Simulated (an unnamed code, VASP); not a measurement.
## One calculation of B2O, two programs

Contents of INCAR:

```
ALGO = Normal ; EDIFF = 1E-7
ENCUT = 520 ; GGA = PE
ISIF = 2 ; ISMEAR = 0
IVDW = 12 ; LASPH = True
LCHARG = False ; LREAL = False
LWAVE = False ; NBANDS = 21
NELM = 80 ; PREC = Accurate
SIGMA = 0.15
```

The input KPOINTS:

```
k-points
0
Gamma
  21 21 6
```

File POSCAR:

```
B2O
1.0
    2.6792549735      0.0000000000      0.0000000000
   -1.3396274868      2.3203028703      0.0000000000
    0.0000000000      0.0000000000      9.7846391633
B O
4 2
Direct
    0.0000000000      0.0000000000      0.4099026039
    0.0000000000      0.0000000000      0.5900973961
    0.6666666667      0.3333333333      0.0293462865
    0.3333333333      0.6666666667      0.9706537135
    0.6666666667      0.3333333333      0.3525784977
    0.3333333333      0.6666666667      0.6474215023
```

Input for the unnamed code:

```yaml
crystal:
  lattice:
    - [2.6792549735, 0.0, 0.0]
    - [-1.3396274868, 2.3203028703, 0.0]
    - [0.0, 0.0, 9.7846391633]
  atoms:
    - { symbol: B, position: [0.0, 0.0, 0.4099026039] }
    - { symbol: B, position: [0.0, 0.0, 0.5900973961] }
    - { symbol: B, position: [0.6666666667, 0.3333333333, 0.0293462865] }
    - { symbol: B, position: [0.3333333333, 0.6666666667, 0.9706537135] }
    - { symbol: O, position: [0.6666666667, 0.3333333333, 0.3525784977] }
    - { symbol: O, position: [0.3333333333, 0.6666666667, 0.6474215023] }
basis:
  ecutwfc: 520.0
kpoints:
  mp_grid: { grid: [21, 21, 6] }
hamiltonian:
  xc: pbe
  dispersion: d3bj
scf:
  occupations: { method: gaussian, width: 0.15 }
output:
  forces: true
  stress: true
  eigenvalues: true
```

Alike in both runs: task single point; functional PBE; dispersion D3(BJ); k mesh 21 × 21 × 6; occupations gaussian, width 0.15 eV; no spin polarisation.

```csv
,VASP,unnamed code
version,VASP 6.6.1,unnamed code
potentials or method,"VASP PAW PBE potentials, release 64 (B, O)","scalar-relativistic, plane waves, PAW"
plane-wave cutoff (eV),520,520
valence electrons in the cell,24,24
```

```tsv
	VASP	unnamed code	unnamed code less VASP
gap on the k mesh at the Fermi level (eV)	none	none	-
pressure (GPa)	-17.3	-17.4	-0.10
traceless stress, the component that is largest in VASP (GPa)	10.09	10.36	+0.267
rms of the force components (eV/Å)	0.581	0.582	+0.0012
```

Atom by atom the forces differ by 0.008 eV/Å (rms over components). A gap of «none» marks a metal or a gap that the smearing closes.

Time and hardware:

- unnamed code: 10 s of wall time on 2 threads of an Arm Neoverse V1, started by `dft run input.yaml --threads 2 --pin off --max-ram 4096MiB --backend cpu --events-out ev --progress --plain --runs-dir out`.

Each run was timed once on a shared host, so it is rough. A run may also have computed things that aren't shown. The unnamed code was a development build. These times show the scale of the cost.
